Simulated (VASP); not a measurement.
# Si10NO24 (a cell with a defect) in VASP: further runs, part 2 of 2

VASP 6.6.1. Earlier steps stand in the parts before.

### Step 3. Single point, PBE, collinear spin

File INCAR:

```
SYSTEM = Si10NO24
ALGO = Normal
EDIFF = 1E-6
ENCUT = 520
GGA = PE
GGA_COMPAT = .FALSE.
ISIF = 2
ISMEAR = 0
ISPIN = 2
LASPH = .TRUE.
LCHARG = .FALSE.
LORBIT = 11
LREAL = Auto
LWAVE = .FALSE.
MAGMOM = 0 0 0 0 0 0 0 0 0 0 0 0.01 0 0.04 0 0 0 0.58 0.06 0 0.47 0 0 0 0 0 0.42 0.01 0 0 0.01 0 0 0.02 0
NBANDS = 122
NELECT = 190.0
NELM = 200
NUPDOWN = 2.0
PREC = Accurate
SIGMA = 0.01
```

File KPOINTS:

```
Automatic mesh
0
Gamma
  1 1 1
  0.25 0.25 0.25
```

File POSCAR:

```
Si10NO24
1.0
   -2.5104095100      4.3481568300      5.5092742100
    5.0208190300      0.0000000000      5.5092742100
    5.0208190300      8.6963136500      0.0000000000
Si N O
10 1 24
Direct
    0.4067723216      0.9135390641      0.0459742782
    0.0073412416     -0.0403054073      0.2816055926
    0.5129579142      0.5042925326      0.0062705879
    0.2111280172      0.5981206490      0.5091677889
    0.6015362721      0.0672795091      0.2002794023
    0.3533546986      0.9401554616      0.5266051956
    0.9232404002      0.4205587504      0.8060669654
   -0.0390456566      0.0255249181      0.7392990304
    0.0937977462      0.5944009989      0.9533292001
    0.5326090525      0.0757494832      0.7017793850
    0.9676491194      0.5088282017      0.2586193187
    0.1295914966      0.4088233002      0.2621473627
    0.5692241497      0.9751182702      0.0862878966
    0.0976569709      0.7475248841      0.3817233775
    0.5798320286      0.2999601346      0.1214891634
    0.1857335553      0.0007392291      0.1330320282
    0.8211594639      0.5333974205      0.3539133688
    0.3635772065      0.4159529316      0.4458251149
    0.8191380797      0.9643141865      0.2275741922
    0.4595987251      0.6747516895      0.0890037323
    0.9191659375      0.1297144953      0.3668483789
    0.4325261847      0.0309470294      0.3518078680
    0.9420015744      0.6300059605      0.1141703913
    0.0355303045      0.4254323515      0.9193326571
    0.5073998454      0.9410750193      0.6102296066
    0.0384565785      0.8102089978      0.8452537912
    0.4330941758      0.3065872863      0.6565027347
    0.1349392265      0.0670565219      0.5905647706
    0.6928138702      0.5324008711      0.8583677036
    0.3228034478      0.5201368328      0.9528272679
    0.7644821878      1.0263401623      0.7038485969
    0.3230403814      0.7224100023      0.5513754150
    0.9256883044      0.1948789956      0.8210471402
    0.4181929520     -0.0087866214      0.8734645079
    1.0226248042      0.5374803795      0.6443844793
```

Potentials or basis: VASP PAW PBE potentials, release 64 (Si, N, O).

Started as:

```sh
$ cat potpaw_PBE.64/Si/POTCAR potpaw_PBE.64/N/POTCAR potpaw_PBE.64/O/POTCAR > POTCAR
$ mpirun -np 1 vasp_std > vasp.out
```

OUTCAR:

```text
SYSTEM = Si10NO24
   EDIFF = 1E-6
   ENCUT = 520
   GGA = PE
   ISIF = 2
   ISMEAR = 0
   ISPIN = 2
   LASPH = .TRUE.
   LORBIT = 11
   LREAL = Auto
   NELECT = 190.0
   NELM = 200
   NUPDOWN = 2.0
   PREC = Accurate

 ion  position               nearest neighbor table
   1  0.407  0.914  0.046-  34 1.61  16 1.62  13 1.63  20 1.63   3 3.03   5 3.10   2 3.12
   2  0.007  0.960  0.282-  21 1.61  14 1.63  16 1.64  19 1.65   1 3.12
   3  0.513  0.504  0.006-  15 1.62  20 1.62  30 1.64  29 1.64   1 3.03   7 3.04
   4  0.211  0.598  0.509-  18 1.63  35 1.65  32 1.65  14 1.66   6 3.13
   5  0.602  0.067  0.200-  22 1.62  15 1.63  19 1.63  13 1.63   1 3.10
   6  0.353  0.940  0.527-  22 1.63  32 1.63  28 1.64  25 1.64   8 3.01  10 3.09   4 3.13
   7  0.923  0.421  0.806-  35 1.61  33 1.63  24 1.64  29 1.64   9 3.02   3 3.04   8 3.14
   8  0.961  0.026  0.739-  31 1.62  28 1.63  33 1.64  26 1.65   6 3.01   7 3.14
   9  0.094  0.594  0.953-  30 1.62  24 1.62  26 1.62  23 1.68   7 3.02
  10  0.533  0.076  0.702-  27 1.61  34 1.65  31 1.65  25 1.66   6 3.09
  11  0.968  0.509  0.259-  17 1.19  12 1.20  23 1.47
  12  0.130  0.409  0.262-  11 1.20
  13  0.569  0.975  0.086-   1 1.63   5 1.63
  14  0.098  0.748  0.382-   2 1.63   4 1.66
  15  0.580  0.300  0.121-   3 1.62   5 1.63
  16  0.186  0.001  0.133-   1 1.62   2 1.64
  17  0.821  0.533  0.354-  11 1.19
  18  0.364  0.416  0.446-   4 1.63
[... 506 lines left out ...]
  energy-cutoff  :      520.00
  volume of cell :      481.10
      direct lattice vectors                 reciprocal lattice vectors
    -2.510409510  4.348156830  5.509274210    -0.099585346  0.057495626  0.090756056
     5.020819030  0.000000000  5.509274210     0.099585346 -0.057495626  0.090756056
     5.020819030  8.696313650  0.000000000     0.049792673  0.086243439 -0.045378028

 POSITION                                       TOTAL-FORCE (eV/Angst)
 -----------------------------------------------------------------------------------
      3.79638      2.16852      7.27396        -0.000564     -0.005473      0.011233
      6.21391      2.48085      5.32767        -0.090091     -0.049500     -0.039296
      1.27571      2.28495      5.60431        -0.007432      0.010333     -0.018840
      5.02948      5.34590      4.45837         0.070422      0.008544     -0.013663
     -0.16674      4.35727      3.68469         0.001133     -0.000207      0.011786
      6.47727      6.11597      7.12630        -0.018362     -0.019768      0.023477
[... 27 lines left out ...]
      8.31237      9.41429      7.76481        -0.008400     -0.002393      0.016450
      5.87713      5.70215      3.08577        -0.010826      0.005515      0.028544
 -----------------------------------------------------------------------------------
    total drift:                               -0.014302      0.017548     -0.007820

  FREE ENERGIE OF THE ION-ELECTRON SYSTEM (eV)
  ---------------------------------------------------
  free  energy   TOTEN  =      -258.7659813373 eV

  energy  without entropy=     -258.7659736323  energy(sigma->0) =     -258.76597748

 total charge

# of ion       s       p       d       tot
------------------------------------------
    1        0.645   0.995   0.000   1.639
    2        0.650   0.986   0.000   1.637
    3        0.639   0.980   0.000   1.618
    4        0.642   0.948   0.000   1.590
    5        0.634   0.975   0.000   1.609
    6        0.637   0.969   0.000   1.607
[... 27 lines left out ...]
   34        1.548   3.691   0.000   5.240
   35        1.545   3.690   0.000   5.236
--------------------------------------------------
tot         45.043  99.225   0.000 144.268

 magnetization (x)

# of ion       s       p       d       tot
------------------------------------------
    1       -0.000  -0.000   0.000  -0.000
    2       -0.003  -0.007   0.000  -0.010
    3       -0.000  -0.000   0.000  -0.000
    4       -0.004  -0.004   0.000  -0.007
    5       -0.000  -0.000   0.000  -0.000
    6       -0.000  -0.000   0.000  -0.000
[... 27 lines left out ...]
   34        0.001   0.019   0.000   0.020
   35       -0.000   0.002   0.000   0.001
--------------------------------------------------
tot          0.027   1.589   0.000   1.616
```

It took 8 min on 1 thread of Oxide Virtual Turin-like, shared host; peak memory 0.72 GiB.

What came out:

| Quantity | Value |
| --- | --- |
| Free energy | -258.7660 eV |
| Largest force | 0.777 eV/Å |
| Net moment | 2.00 μB per cell |
| Site moments | Si -0.00, -0.01, +0.00 (each value once); N -0.00; O +0.01, +0.00, +0.04, +0.57, +0.06, +0.47, +0.42, +0.02 (each value once) μB |
| Valence electrons inside the program's atomic spheres | Si 1.64, 1.62, 1.59, 1.61, 1.60 (each value once); N 3.83; O 5.10, 5.24, 5.22, 5.25, 5.23, 4.93, 5.21, 4.97, 5.08, 4.98 (each value once) |

Forces on the atoms (eV/Å):
```
Si  -0.001 -0.005  0.011
Si  -0.090 -0.050 -0.039
Si  -0.007  0.010 -0.019
Si   0.070  0.009 -0.014
Si   0.001  0.000  0.012
Si  -0.018 -0.020  0.023
Si  -0.007 -0.001 -0.020
Si   0.009  0.016 -0.023
Si  -0.014 -0.014  0.020
Si  -0.076  0.053 -0.028
N   -0.077 -0.397  0.192
O   -0.529  0.406  0.206
O    0.008 -0.003 -0.012
O    0.002  0.004  0.011
O   -0.016 -0.010 -0.015
O    0.011  0.013 -0.015
O    0.633  0.105 -0.438
O   -0.106  0.009 -0.012
O    0.004  0.019  0.014
O    0.009 -0.010  0.002
O    0.112  0.025  0.037
O   -0.012  0.015  0.002
O    0.000 -0.081  0.025
O   -0.005 -0.012 -0.007
O    0.008  0.005  0.005
O    0.007 -0.008  0.006
O    0.079 -0.062  0.044
O   -0.009  0.004  0.002
O   -0.001  0.006 -0.004
O    0.012  0.011  0.009
O    0.023 -0.014 -0.015
O    0.004 -0.015 -0.011
O   -0.002 -0.009  0.005
O   -0.008 -0.002  0.016
O   -0.011  0.006  0.029
```

Caveat: the k points lie up to 0.92 Å⁻¹ apart, too coarse for converged energies, forces and pressures; the cell carries a net charge on a neutralising background, which shifts energy and pressure; the cell is charged against a uniform background, so pressure and absolute levels hang on convention; the standard files for N, O and F lose accuracy on very short bonds; the total moment is fixed, so each spin has its own Fermi level and the state may be an excited one.

### Step 4. Single point, PBE, collinear spin

File INCAR:

```
ALGO = Normal
EDIFF = 1E-6
ENCUT = 520
GGA = PE
GGA_COMPAT = F
ISIF = 2
ISMEAR = 0
ISPIN = 2
LASPH = T
LCHARG = F
LORBIT = 11
LREAL = Auto
LWAVE = F
MAGMOM = 0 0 0 0 0 0 0 0 0 0 0 0 0 0.04 0 0.03 0 0.24 0.01 0.01 0.42 -0.02 0 0 -0.05 0 0.65 -0.01 0 0 0.01 -0.66 0 0.08 0.02
NBANDS = 122
NELM = 200
NUPDOWN = 1.0
PREC = Accurate
SIGMA = 0.01
```

KPOINTS is that of step 3.

File POSCAR:

```
Si10NO24
1.0
   -2.5104095100      4.3481568300      5.5092742100
    5.0208190300      0.0000000000      5.5092742100
    5.0208190300      8.6963136500      0.0000000000
Si N O
10 1 24
Direct
    0.4035546602      0.9121322330      0.0470358550
   -0.0014317098     -0.0120340693      0.2725136164
    0.4989598870      0.4904269598      0.0105578414
    0.1025274428      0.5496944439      0.4517486828
    0.5982373690      0.0631602208      0.2051598467
    0.4006228329      0.9563093100      0.5358947401
    0.8935502862      0.4242357049      0.7853828363
   -0.0009625206      0.0013618976      0.7633419044
    0.0975185708      0.5733497128      0.9485595915
    0.5956000984      0.0697251986      0.7152376485
    0.8977144120      0.5400441895      0.2520835365
    0.0596707697      0.5096087146      0.2852166272
    0.5639990426      0.9563719328      0.1007908855
    0.0663153260      0.7844412193      0.3926363881
    0.5798033779      0.2951266694      0.1261469238
    0.1812030423      0.0096770732      0.1251482642
    0.7388976904      0.5646745216      0.3318211465
    0.3165759949      0.4205955306      0.4416604194
    0.8185091370      0.9611958724      0.2261191445
    0.4330488894      0.6770156385      0.0792877484
    0.9403659733      0.1695034013      0.3421780897
    0.4322736805      0.0327964525      0.3599746891
    0.9155443854      0.5385189800      0.1138710968
    0.0373343401      0.4794659003      0.8518536652
    0.5608911029      1.0071512270      0.5871214788
    0.0742426211      0.8071720133      0.8873914012
    0.5429574279      0.3071033214      0.6938121769
    0.1734141804      0.0428256341      0.6158448598
    0.6694632683      0.5269271344      0.8581436055
    0.3087338842      0.4623447583      0.9785351455
    0.8208379938      0.9622150444      0.7255638855
    0.4520814331      0.7151722214      0.5921252801
    0.9260978936      0.1868079783      0.8348878972
    0.4379645702      0.0034117676      0.8701919402
    0.9403357816      0.5001880169      0.6070647436
```

Potentials or basis: VASP PAW PBE potentials, release 64 (Si, N, O).

Started as:

```sh
$ cat potpaw_PBE.64/Si/POTCAR potpaw_PBE.64/N/POTCAR potpaw_PBE.64/O/POTCAR > POTCAR
$ mpirun -np 1 vasp_std > vasp.out
```

OUTCAR:

```text
EDIFF = 1E-6
   ENCUT = 520
   GGA = PE
   ISIF = 2
   ISMEAR = 0
   ISPIN = 2
   LASPH = T
   LORBIT = 11
   LREAL = Auto
   NELM = 200
   NUPDOWN = 1.0
   PREC = Accurate

 ion  position               nearest neighbor table
   1  0.404  0.912  0.047-  16 1.62  13 1.62  20 1.63  34 1.63   3 3.11   5 3.11   2 3.12  10 3.12

   2  0.999  0.988  0.273-  21 1.60  16 1.64  14 1.64  19 1.65   5 3.12   1 3.12   4 3.14
   3  0.499  0.490  0.011-  15 1.61  20 1.62  29 1.63  30 1.64   7 3.06   9 3.09   1 3.11   5 3.13

   4  0.103  0.550  0.452-  18 1.57  14 1.61  35 1.63  12 1.94   7 3.14   2 3.14
   5  0.598  0.063  0.205-  15 1.62  22 1.63  19 1.63  13 1.63   6 3.08   1 3.11   2 3.12   3 3.13

   6  0.401  0.956  0.536-  22 1.62  28 1.63  25 1.63  32 1.65   5 3.08   8 3.09  10 3.11
[... 531 lines left out ...]
      6.48636      6.40228      7.47571         0.049627     -0.057544      0.052511
[... 27 lines left out ...]
      3.28674      9.47180      2.43166        -0.012169      0.007346      0.009643
      3.19869      9.36795      7.93624         0.000898     -0.008999      0.005972
 -----------------------------------------------------------------------------------
    total drift:                               -0.005566     -0.000623      0.008573

  FREE ENERGIE OF THE ION-ELECTRON SYSTEM (eV)
  ---------------------------------------------------
  free  energy   TOTEN  =      -257.2020432097 eV

  energy  without entropy=     -257.2020432097  energy(sigma->0) =     -257.20204321

 total charge

# of ion       s       p       d       tot
------------------------------------------
    1        0.638   0.980   0.000   1.618
    2        0.652   0.988   0.000   1.640
    3        0.636   0.975   0.000   1.611
    4        0.663   0.959   0.000   1.622
    5        0.637   0.975   0.000   1.612
    6        0.650   0.984   0.000   1.634
[... 27 lines left out ...]
   34        1.552   3.660   0.000   5.212
   35        1.546   3.668   0.000   5.214
--------------------------------------------------
tot         45.119  98.696   0.000 143.815

 magnetization (x)

# of ion       s       p       d       tot
------------------------------------------
    1       -0.000  -0.000   0.000  -0.000
    2       -0.003  -0.006   0.000  -0.009
    3       -0.000   0.000   0.000  -0.000
    4       -0.003  -0.005   0.000  -0.007
    5       -0.000  -0.000   0.000  -0.000
    6        0.004   0.008   0.000   0.012
[... 27 lines left out ...]
   34        0.002   0.079   0.000   0.081
   35        0.000   0.018   0.000   0.018
--------------------------------------------------
tot          0.005   0.775   0.000   0.780
```

OSZICAR:

```text
N       E                     dE             d eps       ncg     rms          rms(c)
DAV:   1     0.123642891267E+04    0.12364E+04   -0.98725E+04   496   0.142E+03
DAV:   2    -0.187569060985E+03   -0.14240E+04   -0.13929E+04   600   0.334E+02
[... 13 lines left out ...]
DAV: 175    -0.257201971388E+03   -0.10882E-03   -0.19010E-04   552   0.285E-02    0.131E-01
DAV: 176    -0.257202014752E+03   -0.43364E-04   -0.31807E-04   584   0.266E-02    0.199E-02
DAV: 177    -0.257202039946E+03   -0.25194E-04   -0.17997E-05   504   0.145E-02    0.141E-02
DAV: 178    -0.257202042095E+03   -0.21488E-05   -0.20389E-05   488   0.103E-02    0.794E-03
DAV: 179    -0.257202042429E+03   -0.33422E-06   -0.15171E-05   488   0.795E-03    0.145E-02
DAV: 180    -0.257202043210E+03   -0.78064E-06   -0.93403E-07   336   0.395E-03
   1 F= -.25720204E+03 E0= -.25720204E+03  d E =-.133898E-14  mag=     1.0000
```

stdout:

```text
POSCAR found type information on POSCAR SiN O
 POSCAR found :  3 types and      35 ions
 scaLAPACK will be used
 LDA part: xc-table for (Slater+PW92), standard interpolation
 POSCAR, INCAR and KPOINTS ok, starting setup
 FFT: planning ... GRIDC
 FFT: planning ... GRID_SOFT
 FFT: planning ... GRID
 WAVECAR not read
 entering main loop
```

It took 72 min on 1 thread of Oxide Virtual Turin-like, shared host; peak memory 0.76 GiB.

What came out:

* Free energy: -257.2020 eV
* Pressure: 0.3 GPa
* Largest force: 0.896 eV/Å
* Net moment: 1.00 μB per cell
* Site moments: Si -0.00, -0.01, +0.01, +0.00 (each value once); N -0.00; O +0.00, +0.04, -0.00, +0.03, +0.25, +0.01, +0.42, -0.01, -0.05, +0.65, -0.65, +0.08, +0.02 (each value once) μB
* Valence electrons inside the program's atomic spheres: Si 1.62, 1.64, 1.61, 1.63, 1.59 (each value once); N 3.79; O 5.07, 5.23, 5.22, 5.24, 5.09, 5.00, 4.98, 5.21, 4.89 (each value once)

Forces on the atoms (eV/Å):
```
Si   0.001 -0.008 -0.004
Si  -0.060 -0.013 -0.019
Si   0.002  0.005 -0.016
Si   0.074 -0.084 -0.058
Si  -0.005 -0.007  0.006
Si   0.050 -0.058  0.053
Si   0.008  0.012  0.018
Si  -0.002  0.027 -0.013
Si  -0.026  0.009 -0.048
Si  -0.076 -0.006 -0.054
N   -0.488 -0.077  0.337
O   -0.064  0.223  0.159
O    0.009  0.000  0.001
O   -0.004 -0.027  0.007
O   -0.011 -0.011 -0.014
O    0.003  0.013 -0.022
O    0.697  0.002 -0.563
O   -0.130  0.091  0.047
O   -0.003  0.014  0.008
O    0.002  0.001  0.010
O    0.095  0.015  0.051
O   -0.017  0.012 -0.007
O   -0.117 -0.131  0.077
O    0.013 -0.028 -0.011
O    0.015 -0.005 -0.002
O    0.011 -0.026  0.007
O    0.087 -0.016  0.062
O   -0.006  0.014  0.005
O    0.003  0.004 -0.002
O    0.008  0.031  0.020
O    0.018 -0.008  0.004
O   -0.067  0.046 -0.057
O   -0.007 -0.013  0.003
O   -0.012  0.007  0.010
O    0.001 -0.009  0.006
```

Stress tensor (GPa, compression positive):
```
 0.73 -1.24  0.62
-1.24 -0.91 -0.27
 0.62 -0.27  1.02
```

Caveat: the k points lie up to 0.92 Å⁻¹ apart, too coarse for converged energies, forces and pressures; the standard files for N, O and F lose accuracy on very short bonds; the total moment is fixed, so each spin has its own Fermi level and the state may be an excited one.
